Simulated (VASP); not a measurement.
Wanted: the native input for a VASP 6.6.1 run.

```yaml
Task: single point
Functional: r2SCAN
Potentials_or_basis: VASP PAW PBE potentials, release 64 (Si, Mo_sv)
Cutoff: 520 eV
k_mesh: 7 × 7 × 7
Occupations: fermi-dirac, width 0.1 eV
Spin: no spin polarisation
Dipole_correction: no
Further_INCAR_settings: ALGO = Normal; EDIFF = 1e-06; NBANDS = 56
```

SiMo3:

```
CELL_PARAMETERS angstrom
4.88411 0.00000 0.00000
0.00000 4.88411 0.00000
0.00000 0.00000 4.88411
ATOMIC_POSITIONS crystal
Si 0.00000 0.00000 0.00000
Si 0.50000 0.50000 0.50000
Mo 0.25000 0.00000 0.50000
Mo 0.50000 0.75000 0.00000
Mo 0.75000 0.00000 0.50000
Mo 0.50000 0.25000 0.00000
Mo 0.00000 0.50000 0.75000
Mo 0.00000 0.50000 0.25000
```

One way to write it, as run:

POSCAR

```
SiMo3
1.0
    4.8841114400      0.0000000000      0.0000000000
    0.0000000000      4.8841114400      0.0000000000
    0.0000000000      0.0000000000      4.8841114400
Si Mo
2 6
Direct
    0.0000000000      0.0000000000      0.0000000000
    0.5000000000      0.5000000000      0.5000000000
    0.2500000000      0.0000000000      0.5000000000
    0.5000000000      0.7500000000      0.0000000000
    0.7500000000      0.0000000000      0.5000000000
    0.5000000000      0.2500000000      0.0000000000
    0.0000000000      0.5000000000      0.7500000000
    0.0000000000      0.5000000000      0.2500000000
```

INCAR.step1

```
PREC     = Accurate       # precision mode
ENCUT    = 520            # plane-wave cutoff, eV
ISMEAR   = -1             # smearing method
SIGMA    = 0.1            # smearing width, eV
LREAL    = False          # projectors in reciprocal space
LASPH    = True           # aspherical terms in the spheres
NELM     = 60             # most SCF steps
NBANDS   = 56             # bands
GGA      = PE             # functional
ALGO     = Normal         # electronic algorithm
EDIFF    = 1E-4           # SCF threshold, eV
LWAVE    = True           # write WAVECAR
LCHARG   = False          # write CHGCAR
```

INCAR.step2

```
PREC     = Accurate       # precision mode
ENCUT    = 520            # plane-wave cutoff, eV
EDIFF    = 1E-6           # SCF threshold, eV
ISMEAR   = -1             # smearing method
SIGMA    = 0.1            # smearing width, eV
LREAL    = False          # projectors in reciprocal space
LASPH    = True           # aspherical terms in the spheres
NELM     = 60             # most SCF steps
ALGO     = Normal         # electronic algorithm
ISIF     = 2              # what is computed and relaxed
LWAVE    = False          # write WAVECAR
LCHARG   = False          # write CHGCAR
METAGGA  = R2SCAN         # meta-GGA
LMIXTAU  = True         
NBANDS   = 56             # bands
ISTART   = 1
```

KPOINTS

```
Automatic mesh
0
Gamma
  7 7 7
```

Potentials or basis: VASP PAW PBE potentials, release 64 (Si, Mo_sv).

Launch:

```bash
$ cat potpaw_PBE.64/Si/POTCAR potpaw_PBE.64/Mo_sv/POTCAR > POTCAR
$ cp INCAR.step1 INCAR
$ mpirun -np 1 vasp_std > vasp.out
$ cp INCAR.step2 INCAR
$ mpirun -np 1 vasp_std > vasp.out
```

It gave:

| Property | Result |
| --- | --- |
| Pressure | 0.9 GPa |
| Band gap on the k mesh | zero (bands 46 and 47 overlap by 2.16 eV) |

Caveat: the PAW data sets were made with another functional, which shifts forces and pressure a little.

Wall time 3.2 min on 1 thread of Intel(R) Xeon(R) 6975P-C (Granite Rapids) (shared host), peak memory 0.27 GiB.
